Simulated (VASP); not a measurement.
# Ga16As15N (a cell with a defect) in VASP: single point with PBE

Aim: the single point of Ga16As15N (a cell with a defect) with PBE.

All numbers are computed with VASP 6.6.1; they aren't measurements. Logs are shortened: lines on timing, memory, paths and dates and some standing lists are left out, and cuts for length are marked.

**1. The cell of the first run**

The cell holds a defect, 32 atoms: a = 9.812 Å, b = 9.812 Å, c = 9.812 Å, α = 109.47°, β = 109.47°, γ = 109.47°.

**2. Single point, PBE, collinear spin**

INCAR reads:

```
SYSTEM = Ga16As15N
ALGO = Normal
EDIFF = 1E-6
ENCUT = 520
GGA = PE
GGA_COMPAT = .False.
ISIF = 2
ISMEAR = 0
ISPIN = 2
LASPH = .True.
LCHARG = .True.
LELF = .True.
LORBIT = 11
LREAL = Auto
LVHAR = .True.
LWAVE = .False.
MAGMOM = 0.02 0.01 0.01 0.01 0.01 0.02 0.02 0.01 0.01 0.02 0.01 0.01 0.01 0.01 0.01 0.01 0.01 0.01 0.01 0.01 0.01 0.01 0.01 0.01 0.01 0.01 0.01 0.01 0.01 0.01 0.01 0.06
NBANDS = 170
NELECT = 289.0
NELM = 200
NUPDOWN = 1.0
PREC = Accurate
SIGMA = 0.01
```

KPOINTS reads:

```
Automatic mesh
0
Gamma
  1 1 1
  0.25 0.25 0.25
```

POSCAR reads:

```
Ga16As15N
1.0
   -5.6649742000      5.6649742000     -5.6649742000
    5.6649742000      5.6649742000      5.6649742000
    5.6649742000     -5.6649742000     -5.6649742000
Ga As N
16 15 1
Direct
    0.0402554181      0.0395590841      0.0397271949
    0.0041806632      0.2502010747      0.7483727688
   -0.0042898032      0.4970153005      0.4971962254
    0.0042034812      0.7481531254      0.2503977435
    0.2509279725      0.0034739265      0.7483316146
    0.2509755874      0.2502500446      0.4610993634
    0.2509894375      0.4609477455      0.2504132614
    0.2509350445      0.7481773940      0.0036007800
    0.4977507182     -0.0050113271      0.4971957321
    0.4616159980      0.2501823413      0.2503717624
    0.4977730125      0.4970267773     -0.0047671641
    0.5061865433      0.7522111641      0.7524133580
    0.7489035501      0.0034964124      0.2504074053
    0.7489050620      0.2502132415      0.0036076262
    0.7530103197      0.5055339768      0.7524562755
    0.7529744344      0.7522110261      0.5056032378
    0.0057575500      0.0050154928      0.7614673351
    0.0072186290      0.2502327182      0.4955847613
    0.0072063482      0.4953652483      0.2504033218
    0.0058000100      0.7613286685      0.0052515936
    0.2509499610      0.0064725693      0.4955482408
    0.2509444647      0.4953900406      0.0066422940
    0.2509796219      0.7502731659      0.7504069751
    0.4961037094      0.0064644069      0.2504128863
    0.4961176123      0.2502116719      0.0066420383
    0.4947026083      0.4939620686      0.7393722112
    0.4947165249      0.7391583974      0.4941722991
    0.7619948332      0.0050291149      0.0052048047
    0.7509692273      0.2502566342      0.7504038739
    0.7398553974      0.4939479433      0.4941385023
    0.7509940184      0.7502839648      0.2504013372
    0.2509540643      0.2502388485      0.2503964879
```

Potentials or basis: VASP PAW PBE potentials, release 64 (Ga_d, As, N).

On the command line:

```
> cat potpaw_PBE.64/Ga_d/POTCAR potpaw_PBE.64/As/POTCAR potpaw_PBE.64/N/POTCAR > POTCAR
> mpirun -np 1 vasp_std > vasp.out
```

OUTCAR:

```text
SYSTEM = Ga16As15N
   EDIFF = 1E-6
   ENCUT = 520
   GGA = PE
   ISIF = 2
   ISMEAR = 0
   ISPIN = 2
   LASPH = .True.
   LORBIT = 11
   LREAL = Auto
   NELECT = 289.0
   NELM = 200
   NUPDOWN = 1.0
   PREC = Accurate

 ion  position               nearest neighbor table
   1  0.040  0.040  0.040-  32 2.07  28 2.52  17 2.52  20 2.52
   2  0.004  0.250  0.748-  22 2.46  17 2.46  18 2.49  29 2.49
   3  0.996  0.497  0.497-  19 2.46  18 2.46  30 2.49  23 2.49
   4  0.004  0.748  0.250-  20 2.46  21 2.46  19 2.49  31 2.49
   5  0.251  0.003  0.748-  17 2.46  25 2.46  21 2.49  23 2.49
   6  0.251  0.250  0.461-  32 2.07  26 2.52  18 2.52  21 2.52
[... 24 lines left out ...]
  31  0.751  0.750  0.250-  11 2.49  16 2.49  13 2.49   4 2.49
  32  0.251  0.250  0.250-   1 2.07  10 2.07   7 2.07   6 2.07

  LATTYP: Found a body centered cubic cell.
 ALAT       =    11.3299484000

  Lattice vectors:

 A1 = (  -5.6649742000,   5.6649742000,  -5.6649742000)
 A2 = (   5.6649742000,   5.6649742000,   5.6649742000)
 A3 = (   5.6649742000,  -5.6649742000,  -5.6649742000)

Analysis of symmetry for initial positions (statically):
=====================================================================
 Subroutine PRICEL returns:
 Original cell was already a primitive cell.

 Routine SETGRP: Setting up the symmetry group for a
 body centered cubic supercell.

 Subroutine GETGRP returns: Found  1 space group operations
 (whereof  1 operations were pure point group operations)
 out of a pool of 48 trial point group operations.

The static configuration has the point symmetry C_1 .

Analysis of symmetry for dynamics (positions and initial velocities):
=====================================================================
 Subroutine PRICEL returns:
 Original cell was already a primitive cell.

 Routine SETGRP: Setting up the symmetry group for a
 body centered cubic supercell.

 Subroutine GETGRP returns: Found  1 space group operations
 (whereof  1 operations were pure point group operations)
 out of a pool of 48 trial point group operations.

The dynamic configuration has the point symmetry C_1 .

Analysis of structural, dynamic, and magnetic symmetry:
=====================================================================
 Subroutine PRICEL returns:
 Original cell was already a primitive cell.

 Routine SETGRP: Setting up the symmetry group for a
 body centered cubic supercell.

 Subroutine GETGRP returns: Found  1 space group operations
[... 182 lines left out ...]
  ext. energy  EPLUGINS =         0.00000000
  ---------------------------------------------------
  free energy    TOTEN  =      -128.11134358 eV

  energy without entropy =     -128.11134358  energy(sigma->0) =     -128.11134358

 E-fermi :   3.3383     XC(G=0):  -9.5197

 val. band max:        4.3159483656   @ k =   0.2500   0.2500   0.2500
 cond. band min:       4.4144441487   @ k =   0.2500   0.2500   0.2500
 fundamental gap:      0.0984957832
 Fermi energy:         4.4007255209

 spin component 1

 k-point     1 :       0.2500    0.2500    0.2500
  band No.  band energies     occupation
      1     -12.0420      1.00000
      2     -11.1636      1.00000
      3     -11.1636      1.00000
      4     -11.1552      1.00000
      5     -11.1552      1.00000
      6     -11.1551      1.00000
[... 148 lines left out ...]
    155       6.0212      0.00000
    156       6.0213      0.00000
 Fermi energy:         3.3383299449

 spin component 2

 k-point     1 :       0.2500    0.2500    0.2500
  band No.  band energies     occupation
      1     -11.9886      1.00000
      2     -11.1508      1.00000
      3     -11.1508      1.00000
      4     -11.1420      1.00000
      5     -11.1419      1.00000
      6     -11.1419      1.00000
[... 148 lines left out ...]
    155       6.0502      0.00000
    156       6.0503      0.00000
 [bands above 156 left out]

------------------------ aborting loop because EDIFF is reached ----------------------------------------

  FORCE on cell =-STRESS in cart. coord.  units (eV):
  Direction    XX          YY          ZZ          XY          YZ          ZX
  --------------------------------------------------------------------------------------
  -------------------------------------------------------------------------------------
  Total       13.3297936     13.3224756     13.3213241     -0.0032665      0.0107690     -0.0036662
  in kB       29.3683945     29.3522716     29.3497345     -0.0071967      0.0237264     -0.0080775
  external PRESSURE =      29.3568002 kB  Pullay stress =       0.0000000 kB

 VOLUME and BASIS-vectors are now :
 -----------------------------------------------------------------------------
  energy-cutoff  :      520.00
  volume of cell :      727.20
      direct lattice vectors                 reciprocal lattice vectors
    -5.664974200  5.664974200 -5.664974200     0.000000000  0.088261655 -0.088261655
     5.664974200  5.664974200  5.664974200     0.088261655  0.088261655  0.000000000
     5.664974200 -5.664974200 -5.664974200     0.088261655  0.000000000 -0.088261655

 POSITION                                       TOTAL-FORCE (eV/Angst)
 -----------------------------------------------------------------------------------
      0.22111      0.22709     -0.22900        -0.002445     -0.000796      0.000086
      5.63321     -2.79845     -2.84581        -0.000086      0.000505      0.001358
     -0.00849      5.63965     -5.64170         0.001733      0.000775     -0.001007
      5.63295      2.84358      2.79596         0.001613     -0.000859     -0.000028
      2.83746     -2.79810     -5.64110        -0.002148      0.000979     -0.002282
      2.60801      0.22731     -2.61623         0.000916     -0.000674     -0.003173
[... 24 lines left out ...]
      1.41449      7.08618     -1.42254         0.003157     -0.007873      0.005709
      1.41444      1.42076     -1.42254         0.000097      0.000962     -0.001364
 -----------------------------------------------------------------------------------
    total drift:                                0.005719     -0.028824      0.032932

  FREE ENERGIE OF THE ION-ELECTRON SYSTEM (eV)
  ---------------------------------------------------
  free  energy   TOTEN  =      -128.1113435764 eV

  energy  without entropy=     -128.1113435764  energy(sigma->0) =     -128.11134358

 total charge

# of ion       s       p       d       tot
------------------------------------------
    1        0.872   0.707  10.010  11.589
    2        0.875   0.789   9.992  11.657
    3        0.875   0.789   9.992  11.657
    4        0.875   0.789   9.992  11.657
    5        0.875   0.790   9.992  11.657
    6        0.872   0.707  10.010  11.589
[... 24 lines left out ...]
   31        1.202   1.593   0.028   2.823
   32        1.282   2.335   0.000   3.616
--------------------------------------------------
tot         33.355  38.634 160.370 232.358

 magnetization (x)

# of ion       s       p       d       tot
------------------------------------------
    1        0.038   0.009   0.002   0.049
    2        0.006   0.006   0.000   0.013
    3        0.006   0.006   0.000   0.013
    4        0.006   0.006   0.000   0.013
    5        0.006   0.006   0.000   0.013
    6        0.038   0.009   0.002   0.049
[... 24 lines left out ...]
   31       -0.000   0.007   0.001   0.008
   32        0.054   0.004   0.000   0.058
--------------------------------------------------
tot          0.346   0.175   0.026   0.547
```

Wall time 29 min (1 thread of Intel Xeon 8259CL, shared host); peak memory 1.4 GiB.

What came out:

| Property | Result |
| --- | --- |
| Free energy | -128.1113 eV |
| Largest force | 0.012 eV/Å |
| Net moment | 1.00 μB per cell |
| Site moments | Ga +0.05, +0.01 (each value once); As +0.01; N +0.06 μB |
| Valence electrons inside the program's atomic spheres | Ga 11.59, 11.66 (each value once); As 2.84, 2.82 (each value once); N 3.62 |

Forces in eV/Å, atoms in the order of the input:
```
Ga  -0.002 -0.001  0.000
Ga   0.000  0.001  0.001
Ga   0.002  0.001 -0.001
Ga   0.002 -0.001  0.000
Ga  -0.002  0.001 -0.002
Ga   0.001 -0.001 -0.003
Ga   0.001  0.002  0.000
Ga  -0.002  0.002 -0.002
Ga   0.000  0.000 -0.003
Ga  -0.002  0.004 -0.004
Ga  -0.001  0.003  0.001
Ga   0.003  0.000 -0.002
Ga  -0.001  0.000 -0.001
Ga  -0.001  0.001  0.000
Ga   0.000 -0.001 -0.002
Ga   0.001  0.003 -0.001
As   0.003 -0.006 -0.004
As  -0.004  0.004 -0.004
As  -0.004  0.006 -0.003
As   0.001  0.003  0.005
As   0.003  0.005  0.003
As   0.006 -0.003 -0.005
As   0.003 -0.009  0.008
As   0.002  0.005  0.003
As   0.003 -0.004 -0.004
As  -0.003 -0.003  0.002
As  -0.004 -0.001  0.005
As  -0.007  0.004 -0.004
As   0.004 -0.007  0.007
As  -0.004 -0.003  0.003
As   0.003 -0.008  0.006
N    0.000  0.001 -0.001
```

Caveat: the k points lie up to 0.78 Å⁻¹ apart; the cell carries a net charge on a neutralising background, which shifts energy and pressure; the cell is charged against a uniform background, so pressure and absolute levels hang on convention; the total moment is fixed, so each spin has its own Fermi level and the state may be an excited one.
